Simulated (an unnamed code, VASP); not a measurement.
Two plane-wave programs on InGaP2

The input POSCAR:

```
InGaP2
1.0
    4.0043302189      0.0000000000      0.0000000000
    0.0000000000      4.0043302189      0.0000000000
    0.0000000000      0.0000000000      5.7125965203
Ga P In
1 2 1
Direct
    0.0000000000      0.0000000000      0.0000000000
    0.0000000000      0.5000000000      0.2286480184
    0.5000000000      0.0000000000      0.7713519816
    0.5000000000      0.5000000000      0.5000000000
```

The input INCAR.step1:

```
SYSTEM = InGaP2
PREC = Accurate ; ENCUT = 400
EDIFF = 1E-5 ; ISMEAR = 0
SIGMA = 0.01 ; LREAL = .False.
LASPH = .True. ; NELM = 120
ALGO = Normal ; ISIF = 2
LWAVE = .True. ; GGA = PE
NBANDS = 26 ; GGA_COMPAT = .False.
```

File INCAR.step2:

```
SYSTEM = InGaP2
PREC = Accurate ; ENCUT = 400
EDIFF = 1E-6 ; ISMEAR = 0
SIGMA = 0.01 ; LREAL = .False.
LASPH = .True. ; NELM = 120
ALGO = Normal ; ISIF = 2
LWAVE = .False. ; LCHARG = .True.
GGA = PE ; LHFCALC = .True.
AEXX = 0.05 ; HFSCREEN = 0.2078
PRECFOCK = Normal ; LELF = .True.
LVHAR = .True. ; ISTART = 1
NBANDS = 26 ; GGA_COMPAT = .False.
```

Contents of KPOINTS:

```
Automatic mesh
0
Gamma
  4 4 2
  0 0 0
```

Input for the unnamed code:

```yaml
crystal:
  lattice:
    - [4.0043302189, 0.0, 0.0]
    - [0.0, 4.0043302189, 0.0]
    - [0.0, 0.0, 5.7125965203]
  atoms:
    - { symbol: Ga, position: [0.0, 0.0, 0.0] }
    - { symbol: P, position: [0.0, 0.5, 0.2286480184] }
    - { symbol: In, position: [0.5, 0.5, 0.5] }
    - { symbol: P, position: [0.5, 0.0, 0.7713519816] }
kpoints:
  mp_grid: { grid: [4, 4, 2] }
hamiltonian:
  xc:
    exchange: pbe
    correlation: pbe
    exx: { coeff: 0.05, omega: 0.2078 }
scf:
  occupations: { method: fixed }
  n_extra_bands: 5
output:
  forces: true
  stress: true
  eigenvalues: true
```

Alike in both runs: task single point; functional PBE-based screened hybrid with 5 % exact exchange with a share of 0.05 of exact exchange and HFSCREEN = 0.2078; k mesh 4 × 4 × 2; no spin polarisation.

|  | VASP | unnamed code |
| --- | --- | --- |
| version | VASP 6.6.1 | unnamed code |
| potentials or method | VASP PAW PBE potentials, release 64 (Ga_d, P, In_d) | plane waves |
| plane-wave cutoff (eV) | 400 | 420 |
| occupations | gaussian, width 0.01 eV | fixed |
| valence electrons in the cell | 36 | 36 |

|  | VASP | unnamed code | unnamed code less VASP |
| --- | --- | --- | --- |
| gap on the k mesh at the Fermi level (eV) | 1.08 | 1.08 | +0.004 |

VASP's potentials were made for PBE, not for PBE-based screened hybrid with 5 % exact exchange. The unnamed code's warnings: stress exchange threshold loose, stress scf threshold loose.

The k mesh is coarse, so the values compare programs but aren't converged.

Time and hardware:

|  | unnamed code | VASP |
| --- | --- | --- |
| wall time | 10 s | not given |
| run on | 4 threads | 1 core |
| processor | not recorded | Intel Xeon Platinum 8259CL (Skylake/Cascade Lake) |
| launch command | `dft run input.yaml --threads 4 --pin off --max-ram 3686MiB --backend cpu --events-out ev --progress --plain --runs-dir out` | `mpirun -np 1 vasp_std > vasp.out` |

Each time is that of a single run on a host shared with other jobs, which can slow it. A run may also have computed things that aren't shown. The unnamed code was a development build. These times show the scale of the cost.
